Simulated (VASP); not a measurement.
# ZrS (zincblende type) (F-43m) in VASP: single point with PBE

Aim: the single point of ZrS (zincblende type) with PBE.

Program: VASP 6.6.1. These are calculated values, not measurements. Logs are shortened: lines on timing, memory, paths and dates and some standing lists are left out, and cuts for length are marked.

## 1. The cell of the first run

The structure is cubic, space group F-43m (No. 216). The conventional cell has a = 5.549 Å, b = 5.549 Å, c = 5.549 Å, α = 90.00°, β = 90.00°, γ = 90.00°. Within 3.2 Å of Zr (site symmetry -43m) lie 4 S at 2.40 Å. S (site symmetry -43m) has 4 Zr at 2.40 Å within 3.2 Å.

## 2. Single point, PBE (21.36 Å³/atom)

Input file INCAR:

```
  ALGO = Normal
  EDIFF = 1E-6
  ENCUT = 500
  GGA = PE
  GGA_COMPAT = F
  ISIF = 2
  ISMEAR = -1
  LASPH = T
  LCHARG = F
  LREAL = F
  LWAVE = F
  NBANDS = 16
  NELM = 120
  PREC = Accurate
  SIGMA = 0.05
```

Input file KPOINTS:

```
k-points
0
Gamma
  13 13 13
```

Input file POSCAR:

```
ZrS
1.0
    0.0000000000      2.7745913369      2.7745913369
    2.7745913369      0.0000000000      2.7745913369
    2.7745913369      2.7745913369      0.0000000000
Zr S
1 1
Direct
    0.0000000000      0.0000000000      0.0000000000
    0.2500000000      0.2500000000      0.2500000000
```

Potentials or basis: VASP PAW PBE potentials, release 64 (Zr_sv, S).

Command:

```sh
cat potpaw_PBE.64/Zr_sv/POTCAR potpaw_PBE.64/S/POTCAR > POTCAR
mpirun -np 1 vasp_std > vasp.out
```

OUTCAR:

```text
EDIFF = 1E-6
   ENCUT = 500
   GGA = PE
   ISIF = 2
   ISMEAR = -1
   LASPH = T
   LREAL = F
   NELM = 120
   PREC = Accurate

 ion  position               nearest neighbor table
   1  0.000  0.000  0.000-   2 2.40   2 2.40   2 2.40   2 2.40
   2  0.250  0.250  0.250-   1 2.40   1 2.40   1 2.40   1 2.40

  LATTYP: Found a face centered cubic cell.
 ALAT       =     5.5491826738

  Lattice vectors:

 A1 = (   0.0000000000,   2.7745913369,   2.7745913369)
 A2 = (   2.7745913369,   0.0000000000,   2.7745913369)
 A3 = (   2.7745913369,   2.7745913369,   0.0000000000)

Analysis of symmetry for initial positions (statically):
=====================================================================
 Subroutine PRICEL returns:
 Original cell was already a primitive cell.

 Routine SETGRP: Setting up the symmetry group for a
 face centered cubic supercell.

 Subroutine GETGRP returns: Found 24 space group operations
 (whereof 24 operations were pure point group operations)
 out of a pool of 48 trial point group operations.

The static configuration has the point symmetry T_d .

Analysis of symmetry for dynamics (positions and initial velocities):
=====================================================================
 Subroutine PRICEL returns:
 Original cell was already a primitive cell.

 Routine SETGRP: Setting up the symmetry group for a
 face centered cubic supercell.

 Subroutine GETGRP returns: Found 24 space group operations
 (whereof 24 operations were pure point group operations)
 out of a pool of 48 trial point group operations.

The dynamic configuration has the point symmetry T_d .

 Subroutine INISYM returns: Found 24 space group operations
 (whereof 24 operations are pure point group operations),
 and found     1 'primitive' translations

----------------------------------------------------------------------------------------

                                     Primitive cell

  volume of cell :      42.7196

  direct lattice vectors                    reciprocal lattice vectors
     0.000000000  2.774591337  2.774591337    -0.180206718  0.180206718  0.180206718
     2.774591337  0.000000000  2.774591337     0.180206718 -0.180206718  0.180206718
[... 75 lines left out ...]
 SYSTEM =  unknown system
   PREC   = accura    normal or accurate (medium, high low for compatibility)
   ISTART =      0    job   : 0-new  1-cont  2-samecut
   ICHARG =      2    charge: 1-file 2-atom 10-const
   ISPIN  =      1    spin polarized calculation?
   LNONCOLLINEAR =      F non collinear calculations
   LSORBIT =      F    spin-orbit coupling
   LASPH  =      T    aspherical Exc in radial PAW
   ENCUT  =  500.0 eV  36.75 Ry    6.06 a.u.   7.15  7.15  7.15*2*pi/ulx,y,z
   NELM   =    120;   NELMIN=  2; NELMDL= -5     # of ELM steps
   EDIFF  = 0.1E-05   stopping-criterion for ELM
   LREAL  =      F    real-space projection
   EDIFFG = 0.1E-04   stopping-criterion for IOM
   NSW    =      0    number of steps for IOM
   IBRION =     -1    ionic relax: 0-MD 1-quasi-New 2-CG
   NFREE  =      0    steps in history (QN), initial steepest desc. (CG)
   ISIF   =      2    stress and relaxation
   ISYM   =      2    0-nonsym 1-usesym 2-fastsym
   POTIM  = 0.5000    time-step for ionic-motion
   TEBEG  =    0.0;   TEEND  =   0.0 temperature during run
   PSTRESS=    0.0 pullay stress
   NELECT =      18.0000    total number of electrons
   NUPDOWN=      -1.0000    fix difference up-down
   EMIN   =  10.00;   EMAX   =-10.00  energy-range for DOS
   EFERMI =   0.00;   METHOD = LEGACY
   ISMEAR =    -1;   SIGMA  =   0.05  broadening in eV -4-tet -1-fermi 0-gaus
   EFERMI_NEDOS =   21; number of points for ismear=-14 and -15
   IALGO  =     38    algorithm
   IMIX   =      4    mixing-type and parameters
     AMIX     =   0.40;   BMIX     =  1.00
     AMIX_MAG =   1.60;   BMIX_MAG =  1.00
  volume/ion in A,a.u.               =      21.36       144.14
  Fermi-wavevector in a.u.,A,eV,Ry     =   1.227317  2.319292 20.494541  1.506306
  Thomas-Fermi vector in A             =   2.362285
   LORBIT       =      0    0 simple, 1 ext, 2 COOP (PROOUT), +10 PAW based schemes
   GGA     = PE    functional components
   LHFCALC =     F    Hartree Fock is set to
   AEXX    =    0.0000 exact exchange contribution
   IVDW    =     0    specifies the selected vdW correction
   LEPSILON=     F    determine dielectric tensor
   LRPA    =     F    only Hartree local field effects (RPA)
 non-spin polarized calculation
  energy-cutoff  :      500.00
  volume of cell :       42.72
 maximum number of plane-waves:      1097
 NGX is ok and might be reduce to    30
   NGX = 15   NGY = 15   NGZ = 15

 number of electron      17.9999999 magnetization

 Free energy of the ion-electron system (eV)
  ---------------------------------------------------
  ext. energy  EPLUGINS =         0.00000000
  ---------------------------------------------------
  free energy    TOTEN  =       -14.43653731 eV

  energy without entropy =      -14.41987349  energy(sigma->0) =      -14.42820540

 E-fermi :   8.2814     XC(G=0): -10.2655

 val. band max:        8.2737192742   @ k =  -0.3077   0.4615   0.1538
 cond. band min:       8.2824490551   @ k =  -0.3077   0.3846   0.1538
 fundamental gap:      0.0087297809
 Fermi energy:         8.2814392871

 k-point     1 :       0.0000    0.0000    0.0000
  band No.  band energies     occupation
      1     -41.1980      2.00000
      2     -19.2945      2.00000
      3     -19.2945      2.00000
      4     -19.2945      2.00000
      5      -6.8779      2.00000
      6       2.5671      2.00000
[... 433 lines left out ...]
      3     -19.3498      2.00000
      4     -19.3359      2.00000
      5      -6.1127      2.00000
      6       2.1812      2.00000
[... 8 lines left out ...]
     15      15.5635      0.00000
     16      17.0795      0.00000

 [... further k-points ...]
[... 5 lines left out ...]
  --------------------------------------------------------------------------------------
  -------------------------------------------------------------------------------------
  Total        3.1783873      3.1783873      3.1783873     -0.0000000      0.0000000      0.0000000
  in kB      119.2038605    119.2038605    119.2038605     -0.0000000      0.0000000      0.0000000
  external PRESSURE =     119.2038605 kB  Pullay stress =       0.0000000 kB

 VOLUME and BASIS-vectors are now :
 -----------------------------------------------------------------------------
  energy-cutoff  :      500.00
  volume of cell :       42.72
      direct lattice vectors                 reciprocal lattice vectors
     0.000000000  2.774591337  2.774591337    -0.180206718  0.180206718  0.180206718
     2.774591337  0.000000000  2.774591337     0.180206718 -0.180206718  0.180206718
     2.774591337  2.774591337  0.000000000     0.180206718  0.180206718 -0.180206718

 POSITION                                       TOTAL-FORCE (eV/Angst)
 -----------------------------------------------------------------------------------
      0.00000      0.00000      0.00000        -0.000000     -0.000000     -0.000000
      1.38730      1.38730      1.38730         0.000000      0.000000      0.000000
 -----------------------------------------------------------------------------------
    total drift:                               -0.000000     -0.000000     -0.000000

  FREE ENERGIE OF THE ION-ELECTRON SYSTEM (eV)
  ---------------------------------------------------
  free  energy   TOTEN  =       -14.4365373121 eV

  energy  without entropy=      -14.4198734909  energy(sigma->0) =      -14.42820540
```

stdout:

```text
POSCAR found type information on POSCAR ZrS
 POSCAR found :  2 types and       2 ions
 scaLAPACK will be used
 LDA part: xc-table for (Slater+PW92), standard interpolation
 POSCAR, INCAR and KPOINTS ok, starting setup
 FFT: planning ... GRIDC
 FFT: planning ... GRID_SOFT
 FFT: planning ... GRID
 WAVECAR not read
 entering main loop
```

Run time: 32 s. Hardware: 1 thread of Intel Xeon 8481C, shared host; peak memory 0.2 GiB.

What came out:

* Free energy: -14.4365 eV
* Pressure: 11.9 GPa
* Band gap on the k mesh: zero (bands 9 and 10 overlap by 0.80 eV)

Caveat: the cell stands under pressure.
